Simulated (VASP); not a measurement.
# Ta4C3 (Cm) in VASP: notebook

Runs on Ta4C3. Level: PBEsol. Tasks: single point.

Program: VASP 6.6.1. These are calculated values, not measurements. Logs are shortened: lines on timing, memory, paths and dates and some standing lists are left out, and cuts for length are marked.

### 1 The cell of the first run

The structure is monoclinic, space group Cm (No. 8). Conventional cell: a = 5.375 Å, b = 3.103 Å, c = 10.514 Å, α = 90.00°, β = 104.81°, γ = 90.00°. Within 3.3 Å of Ta (site symmetry m) lie 6 C at 2.24 to 2.25 Å and 11 Ta at 2.95 to 3.22 Å. Ta (site symmetry m) has 1 C at 1.47 Å within 2.0 Å. Ta (site symmetry m) has 3 C at 2.17 Å within 2.9 Å. Ta (site symmetry m) has 6 C at 2.19 to 2.22 Å within 2.9 Å. Within 2.9 Å of C (site symmetry m) lie 6 Ta at 2.17 to 2.19 Å. C (site symmetry m) has 1 Ta at 1.47 Å within 2.0 Å. C (site symmetry m) has 6 Ta at 2.22 to 2.25 Å and 1 C at 2.70 Å within 2.9 Å.

### 2 Single point, PBEsol (the part above a cut slid along it)

Input file INCAR:

```
  PREC = Accurate
  ENCUT = 700
  EDIFF = 1E-6
  ISMEAR = 0
  SIGMA = 0.15
  LREAL = False
  LASPH = True
  NELM = 120
  ALGO = Normal
  ISIF = 2
  LWAVE = False
  LCHARG = False
  GGA = PS
  NBANDS = 41
  GGA_COMPAT = False
```

Input file KPOINTS:

```
regular mesh
0
Gamma
  14 14 4
```

Input file POSCAR:

```
Ta4C3
1.0
   -3.1032734570      0.0000000000      0.0000000000
   -1.5516367285     -2.6875136487      0.0000000000
   -2.3272999291     -1.3436672405     10.1645109918
Ta C
4 3
Direct
    0.2155730029      0.2155730029      0.1893666186
   -0.1610359795     -0.1610359795      0.9426348013
   -0.3721122075     -0.3721122075      0.6981042887
    0.4173772581      0.4173772581      0.4524423133
    0.0217539764      0.0217539764      0.5770305159
    0.9482679638      0.9482679638      0.0573012258
   -0.1845077042     -0.1845077042      0.3228702664
```

Potentials or basis: VASP PAW PBE potentials, release 64 (Ta_sv_GW, C).

Run with:

```
$ cat potpaw_PBE.64/Ta_sv_GW/POTCAR potpaw_PBE.64/C/POTCAR > POTCAR
$ mpirun -np 1 vasp_std > vasp.out
```

OUTCAR:

```text
PREC = Accurate
   ENCUT = 700
   EDIFF = 1E-6
   ISMEAR = 0
   LREAL = False
   LASPH = True
   NELM = 120
   ISIF = 2
   GGA = PS

 ion  position               nearest neighbor table
   1  0.216  0.216  0.189-   6 2.24   6 2.24   6 2.24   7 2.25   7 2.25   7 2.25   2 2.95   2 2.95
                             4 3.22   4 3.22   4 3.22
   2  0.839  0.839  0.943-   6 1.47   6 2.64   6 2.64   1 2.95   1 2.95   3 3.06   3 3.06   3 3.06

   3  0.628  0.628  0.698-   5 2.17   5 2.17   5 2.17   2 3.06   2 3.06   2 3.06   4 3.07   4 3.07
                             4 3.07
   4  0.417  0.417  0.452-   5 2.19   5 2.19   5 2.19   7 2.22   7 2.22   7 2.22   3 3.07   3 3.07
                             3 3.07   1 3.22   1 3.22   1 3.22
   5  0.022  0.022  0.577-   3 2.17   3 2.17   3 2.17   4 2.19   4 2.19   4 2.19
   6  0.948  0.948  0.057-   2 1.47   1 2.24   1 2.24   1 2.24   2 2.64   2 2.64
   7  0.815  0.815  0.323-   4 2.22   4 2.22   4 2.22   1 2.25   1 2.25   1 2.25

  LATTYP: Found a base centered monoclinic cell.
 ALAT       =     5.3750272973
 B/A-ratio  =     0.5773502692
 C/A-ratio  =     1.9560375621
 COS(beta)  =    -0.2556017718

  Lattice vectors:

 A1 = (   3.1032734570,   0.0000000000,   0.0000000000)
 A2 = (   1.5516367285,   2.6875136487,   0.0000000000)
 A3 = (  -2.3272999291,  -1.3436672405,  10.1645109918)

Analysis of symmetry for initial positions (statically):
=====================================================================
 Subroutine PRICEL returns:
 Original cell was already a primitive cell.

 Routine SETGRP: Setting up the symmetry group for a
 base centered monoclinic supercell.

 Subroutine GETGRP returns: Found  2 space group operations
 (whereof  2 operations were pure point group operations)
 out of a pool of  4 trial point group operations.

The static configuration has the point symmetry C_1h.

Analysis of symmetry for dynamics (positions and initial velocities):
=====================================================================
 Subroutine PRICEL returns:
 Original cell was already a primitive cell.

 Routine SETGRP: Setting up the symmetry group for a
 base centered monoclinic supercell.

 Subroutine GETGRP returns: Found  2 space group operations
 (whereof  2 operations were pure point group operations)
 out of a pool of  4 trial point group operations.

The dynamic configuration has the point symmetry C_1h.

 Subroutine INISYM returns: Found  2 space group operations
 (whereof  2 operations are pure point group operations),
 and found     1 'primitive' translations

----------------------------------------------------------------------------------------

                                     Primitive cell

  volume of cell :      84.7729

  direct lattice vectors                    reciprocal lattice vectors
    -3.103273457  0.000000000  0.000000000    -0.322240374  0.186045567 -0.049187479
    -1.551636728 -2.687513649  0.000000000     0.000000000 -0.372091134 -0.049187479
    -2.327299929 -1.343667241 10.164510992     0.000000000  0.000000000  0.098381516

  length of vectors
     3.103273457  3.103273457 10.513755291     0.375328149  0.375328149  0.098381516

  position of ions in fractional coordinates (direct lattice)
     0.215573003  0.215573003  0.189366619
     0.838964021  0.838964021  0.942634801
     0.627887792  0.627887792  0.698104289
     0.417377258  0.417377258  0.452442313
     0.021753976  0.021753976  0.577030516
     0.948267964  0.948267964  0.057301226
     0.815492296  0.815492296  0.322870266

  ion indices of the primitive-cell ions
   primitive index   ion index
                 1           1
                 2           2
                 3           3
                 4           4
                 5           5
                 6           6
                 7           7

----------------------------------------------------------------------------------------

 KPOINTS: regular mesh

Automatic generation of k-mesh.
 Grid dimensions read from file:
 generate k-points for:   14   14    4

 Generating k-lattice:

  Cartesian coordinates                     Fractional coordinates (reciprocal lattice)
    -0.023017170  0.013288969 -0.003513391     0.071428571  0.000000000 -0.000000000
     0.000000000 -0.026577938 -0.003513391     0.000000000  0.071428571  0.000000000
     0.000000000  0.000000000  0.024595379     0.000000000  0.000000000  0.250000000

  Length of vectors
     0.026809154  0.026809154  0.024595379

  Shift w.r.t. Gamma in fractional coordinates (k-lattice)
     0.000000000  0.000000000  0.000000000

 Subroutine IBZKPT returns following result:
 ===========================================

 Found    219 irreducible k-points:

 Following reciprocal coordinates:
            Coordinates               Weight
  0.000000  0.000000  0.000000      1.000000
  0.071429  0.000000 -0.000000      4.000000
  0.142857  0.000000 -0.000000      4.000000
  0.214286 -0.000000 -0.000000      4.000000
  0.285714  0.000000 -0.000000      4.000000
  0.357143  0.000000  0.000000      4.000000
[... 16 lines left out ...]
  0.214286  0.142857 -0.000000      4.000000
  0.285714  0.142857 -0.000000      4.000000
 [... further k-points ...]
   k-points           NKPTS =    219   k-points in BZ     NKDIM =    219   number of bands    NBANDS=     41
   number of dos      NEDOS =    301   number of ions     NIONS =      7
   total plane-waves  NPLWV =  75264
   dimension x,y,z NGX =    28 NGY =   28 NGZ =   96
   dimension x,y,z NGXF=    56 NGYF=   56 NGZF=  192
   ions per type =               4   3
   NGX,Y,Z   is equivalent  to a cutoff of  15.00, 15.00, 15.18 a.u.
   NGXF,Y,Z  is equivalent  to a cutoff of  30.00, 30.00, 30.36 a.u.
 SYSTEM =  unknown system
   PREC   = accura    normal or accurate (medium, high low for compatibility)
   ISTART =      0    job   : 0-new  1-cont  2-samecut
   ICHARG =      2    charge: 1-file 2-atom 10-const
   ISPIN  =      1    spin polarized calculation?
   LNONCOLLINEAR =      F non collinear calculations
   LSORBIT =      F    spin-orbit coupling
   LASPH  =      T    aspherical Exc in radial PAW
   ENCUT  =  700.0 eV  51.45 Ry    7.17 a.u.   6.69  6.69 22.68*2*pi/ulx,y,z
   NELM   =    120;   NELMIN=  2; NELMDL= -5     # of ELM steps
   EDIFF  = 0.1E-05   stopping-criterion for ELM
   LREAL  =      F    real-space projection
   EDIFFG = 0.1E-04   stopping-criterion for IOM
   NSW    =      0    number of steps for IOM
   IBRION =     -1    ionic relax: 0-MD 1-quasi-New 2-CG
   NFREE  =      0    steps in history (QN), initial steepest desc. (CG)
   ISIF   =      2    stress and relaxation
   ISYM   =      2    0-nonsym 1-usesym 2-fastsym
   POTIM  = 0.5000    time-step for ionic-motion
   TEBEG  =    0.0;   TEEND  =   0.0 temperature during run
   PSTRESS=    0.0 pullay stress
   NELECT =      64.0000    total number of electrons
   NUPDOWN=      -1.0000    fix difference up-down
   EMIN   =  10.00;   EMAX   =-10.00  energy-range for DOS
   EFERMI =   0.00;   METHOD = LEGACY
   ISMEAR =     0;   SIGMA  =   0.15  broadening in eV -4-tet -1-fermi 0-gaus
   EFERMI_NEDOS =   21; number of points for ismear=-14 and -15
   IALGO  =     38    algorithm
   IMIX   =      4    mixing-type and parameters
     AMIX     =   0.40;   BMIX     =  1.00
     AMIX_MAG =   1.60;   BMIX_MAG =  1.00
  volume/ion in A,a.u.               =      12.11        81.73
  Fermi-wavevector in a.u.,A,eV,Ry     =   1.490673  2.816964 30.233592  2.222106
  Thomas-Fermi vector in A             =   2.603425
   LORBIT       =      0    0 simple, 1 ext, 2 COOP (PROOUT), +10 PAW based schemes
   GGA     = PS    functional components
   LHFCALC =     F    Hartree Fock is set to
   AEXX    =    0.0000 exact exchange contribution
   IVDW    =     0    specifies the selected vdW correction
   LEPSILON=     F    determine dielectric tensor
   LRPA    =     F    only Hartree local field effects (RPA)
 non-spin polarized calculation
 Gauss-broadening in eV      SIGMA  =   0.15
  energy-cutoff  :      700.00
  volume of cell :       84.77
 maximum number of plane-waves:      3608
   NGX = 13   NGY = 13   NGZ = 45

 number of electron      64.0000001 magnetization

 Free energy of the ion-electron system (eV)
  ---------------------------------------------------
  ext. energy  EPLUGINS =         0.00000000
  ---------------------------------------------------
  free energy    TOTEN  =       -86.00735264 eV

  energy without entropy =      -85.97762615  energy(sigma->0) =      -85.99248939

 E-fermi :  11.4626     XC(G=0): -13.4484

 val. band max:       11.4604937544   @ k =  -0.0714   0.0000   0.2500
 cond. band min:      11.4707615790   @ k =   0.1429   0.1429   0.2500
 fundamental gap:      0.0102678245
 Fermi energy:        11.4625736669

 k-point     1 :       0.0000    0.0000    0.0000
  band No.  band energies     occupation
      1     -57.0319      2.00000
      2     -56.7110      2.00000
      3     -56.3958      2.00000
      4     -55.7888      2.00000
      5     -23.8900      2.00000
      6     -23.6761      2.00000
[... 33 lines left out ...]
     40      13.9478      0.00000
     41      14.6464      0.00000

 k-point     2 :       0.0714    0.0000   -0.0000
  band No.  band energies     occupation
      1     -57.0300      2.00000
      2     -56.7091      2.00000
      3     -56.3940      2.00000
      4     -55.7870      2.00000
      5     -23.8801      2.00000
      6     -23.6755      2.00000
[... 33 lines left out ...]
     40      14.0624      0.00000
     41      14.8061      0.00000

 k-point     3 :       0.1429    0.0000   -0.0000
  band No.  band energies     occupation
      1     -57.0247      2.00000
      2     -56.7038      2.00000
      3     -56.3889      2.00000
      4     -55.7819      2.00000
      5     -23.8537      2.00000
      6     -23.6734      2.00000
[... 875 lines left out ...]
      2     -56.6992      2.00000
      3     -56.3843      2.00000
      4     -55.7769      2.00000
      5     -23.8563      2.00000
      6     -23.6737      2.00000
[... 33 lines left out ...]
     40      14.7655      0.00000
     41      15.0989      0.00000

 k-point    24 :       0.2857    0.1429   -0.0000
  band No.  band energies     occupation
      1     -57.0128      2.00000
      2     -56.6924      2.00000
      3     -56.3776      2.00000
      4     -55.7702      2.00000
      5     -23.8412      2.00000
      6     -23.6622      2.00000
[... 33 lines left out ...]
     40      15.2177      0.00000
     41      15.6111      0.00000

 [... further k-points ...]

------------------------ aborting loop because EDIFF is reached ----------------------------------------

  FORCE on cell =-STRESS in cart. coord.  units (eV):
  Direction    XX          YY          ZZ          XY          YZ          ZX
  --------------------------------------------------------------------------------------
  -------------------------------------------------------------------------------------
  Total       13.7638750      4.5175738     30.8312332      8.0075317    -12.5287697    -21.7004647
  in kB      260.1321840     85.3804868    582.6989881    151.3394091   -236.7891469   -410.1308155
  external PRESSURE =     309.4038863 kB  Pullay stress =       0.0000000 kB

 VOLUME and BASIS-vectors are now :
 -----------------------------------------------------------------------------
  energy-cutoff  :      700.00
  volume of cell :       84.77
      direct lattice vectors                 reciprocal lattice vectors
    -3.103273457  0.000000000  0.000000000    -0.322240374  0.186045567 -0.049187479
    -1.551636728 -2.687513649  0.000000000     0.000000000 -0.372091134 -0.049187479
    -2.327299929 -1.343667241 10.164510992     0.000000000  0.000000000  0.098381516

 POSITION                                       TOTAL-FORCE (eV/Angst)
 -----------------------------------------------------------------------------------
     -1.44419     -0.83380      1.92482        -0.500848     -0.289165      2.450261
     -6.09910     -3.52131      9.58142        18.708055     10.801101    -26.938129
     -4.54746     -2.62548      7.09589        -0.022013     -0.012709      0.218779
     -2.99582     -1.72964      4.59885         0.044314      0.025585     -0.269021
     -1.44419     -0.83380      5.86523        -0.015605     -0.009010      0.235786
     -4.54746     -2.62548      0.58244       -18.203961    -10.510062     24.669412
     -4.54746     -2.62548      3.28182        -0.009942     -0.005740     -0.367088
 -----------------------------------------------------------------------------------
    total drift:                               -0.000245     -0.000141     -0.000009

  FREE ENERGIE OF THE ION-ELECTRON SYSTEM (eV)
  ---------------------------------------------------
  free  energy   TOTEN  =       -86.0073526368 eV

  energy  without entropy=      -85.9776261526  energy(sigma->0) =      -85.99248939
```

It took 23 min on 1 thread of AMD EPYC 7R13 (Zen 3), shared host; peak memory 0.92 GiB.

Results:

```
Free energy            : -86.0074 eV
Pressure               : 30.9 GPa
Largest force          : 34.530 eV/Å
Band gap on the k mesh : zero (bands 32 and 33 overlap by 0.42 eV)
```

Forces on the atoms (eV/Å):
```
Ta   -0.501  -0.289   2.450
Ta   18.708  10.801 -26.938
Ta   -0.022  -0.013   0.219
Ta    0.044   0.026  -0.269
C    -0.016  -0.009   0.236
C   -18.204 -10.510  24.669
C    -0.010  -0.006  -0.367
```

Stress tensor (GPa, compression positive):
```
 26.01  15.13 -41.01
 15.13   8.54 -23.68
-41.01 -23.68  58.27
```

Levels at points of the mesh, in eV from the Fermi level:
| k point | band 28 | band 29 | band 30 | band 31 | band 32 | band 33 | band 34 | band 35 | band 36 | band 37 |
| --- | --- | --- | --- | --- | --- | --- | --- | --- | --- | --- |
| (0.00, 0.00, 0.00) | -2.43 | -2.32 | -1.63 | -0.48 | -0.38 | 0.44 | 0.54 | 1.03 | 1.24 | 1.25 |
| (0.50, 0.00, 0.00) | -2.73 | -2.44 | -1.63 | -0.97 | 0.23 | 1.67 | 1.93 | 3.10 | 3.62 | 3.85 |
| (0.50, 0.50, 0.00) | -3.69 | -2.45 | -1.79 | -0.33 | 0.03 | 0.34 | 2.41 | 2.73 | 3.61 | 3.69 |
| (0.00, 0.00, 0.50) | -2.41 | -2.16 | -1.38 | -0.52 | -0.46 | 0.40 | 0.44 | 1.03 | 1.17 | 1.23 |
| (0.50, 0.00, 0.50) | -2.84 | -2.17 | -1.69 | -0.77 | -0.23 | 1.62 | 2.19 | 3.23 | 3.62 | 3.83 |
| (0.50, 0.50, 0.50) | -3.43 | -2.30 | -1.75 | -0.64 | -0.02 | 0.70 | 2.05 | 2.41 | 3.58 | 3.82 |

Caveat: the cell differs from its parent crystal (the part above a cut slid along it); atoms lie so close that the PAW spheres overlap strongly, which falsifies energies and pressures; the stress differs along the axes, from 9 to 58 GPa; the PAW data sets were made with another functional, which shifts forces and pressure a little; spin-orbit coupling is left out, which moves the levels of the heavy elements.

(Part 1 of 2 ends here.)
